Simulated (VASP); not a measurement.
Write the native input for VASP 6.6.1 that does the following.

```yaml
Task: single point
Functional: HSE06
Potentials_or_basis: VASP PAW PBE potentials, release 64 (Be, Te)
Cutoff: 520 eV
k_mesh: 6 × 6 × 6
Occupations: gaussian, width 0.01 eV
Spin: no spin polarisation
Dipole_correction: no
Grid_for_exact_exchange_PRECFOCK: Normal
Further_INCAR_settings: ALGO = Normal; EDIFF = 1e-06; NBANDS = 11
Share_of_exact_exchange: 0.25
Screening_parameter: 0.2079 1/Å
```

Crystal: BeTe.

```
Be Te
1.0
     0.00000    2.84277    2.84277
     2.84277    0.00000    2.84277
     2.84277    2.84277    0.00000
Be Te
1 1
Direct
  0.00000 0.00000 0.00000
  0.25000 0.25000 0.25000
```

This cell differs from its parent crystal: strain +0.5%.

One way to write it, as run:

POSCAR

```
BeTe
1.0
    0.0000000000      2.8427667455      2.8427667455
    2.8427667455      0.0000000000      2.8427667455
    2.8427667455      2.8427667455      0.0000000000
Be Te
1 1
Direct
    0.0000000000      0.0000000000      0.0000000000
    0.2500000000      0.2500000000      0.2500000000
```

INCAR.step1

```
SYSTEM = BeTe
ALGO     = Normal         ! electronic algorithm
EDIFF    = 1E-5           ! SCF threshold, eV
ENCUT    = 520            ! plane-wave cutoff, eV
GGA      = PE             ! functional
ISIF     = 2              ! what is computed and relaxed
ISMEAR   = 0              ! smearing method
LASPH    = .TRUE.         ! aspherical terms in the spheres
LCHARG   = .FALSE.        ! write CHGCAR
LREAL    = .FALSE.        ! projectors in reciprocal space
LWAVE    = .TRUE.         ! write WAVECAR
NBANDS   = 11             ! bands
NELM     = 100            ! most SCF steps
PREC     = Accurate       ! precision mode
SIGMA    = 0.01           ! smearing width, eV
```

INCAR.step2

```
SYSTEM = BeTe
ALGO     = Normal         ! electronic algorithm
EDIFF    = 1E-6           ! SCF threshold, eV
ENCUT    = 520            ! plane-wave cutoff, eV
GGA      = PE             ! functional
HFSCREEN = 0.2079         ! screening, 1/A
ISIF     = 2              ! what is computed and relaxed
ISMEAR   = 0              ! smearing method
ISTART   = 1            
LASPH    = .TRUE.         ! aspherical terms in the spheres
LCHARG   = .FALSE.        ! write CHGCAR
LHFCALC  = .TRUE.         ! exact exchange
LREAL    = .FALSE.        ! projectors in reciprocal space
LWAVE    = .FALSE.        ! write WAVECAR
NBANDS   = 11             ! bands
NELM     = 100            ! most SCF steps
PREC     = Accurate       ! precision mode
PRECFOCK = Normal       
SIGMA    = 0.01           ! smearing width, eV
```

KPOINTS

```
k-points
0
G
  6 6 6
  0 0 0
```

Potentials or basis: VASP PAW PBE potentials, release 64 (Be, Te).

Command:

```sh
$ cat potpaw_PBE.64/Be/POTCAR potpaw_PBE.64/Te/POTCAR > POTCAR
$ cp INCAR.step1 INCAR
$ mpirun -np 1 vasp_std > vasp.out
$ cp INCAR.step2 INCAR
$ mpirun -np 1 vasp_std > vasp.out
```

It gave:

```yaml
Pressure: -1.8 GPa
Band_gap_on_the_k_mesh: 2.71 eV (least direct gap 4.38 eV)
```

Caveat: the cell differs from its parent crystal (strain +0.5%); the PAW data sets were made with another functional, which shifts forces and pressure a little; spin-orbit coupling is left out, which moves the levels of the heavy elements.

Run time: 5.1 min on 1 thread of Intel(R) Xeon(R) 6975P-C (Granite Rapids), on a shared host, peak memory 0.29 GiB.
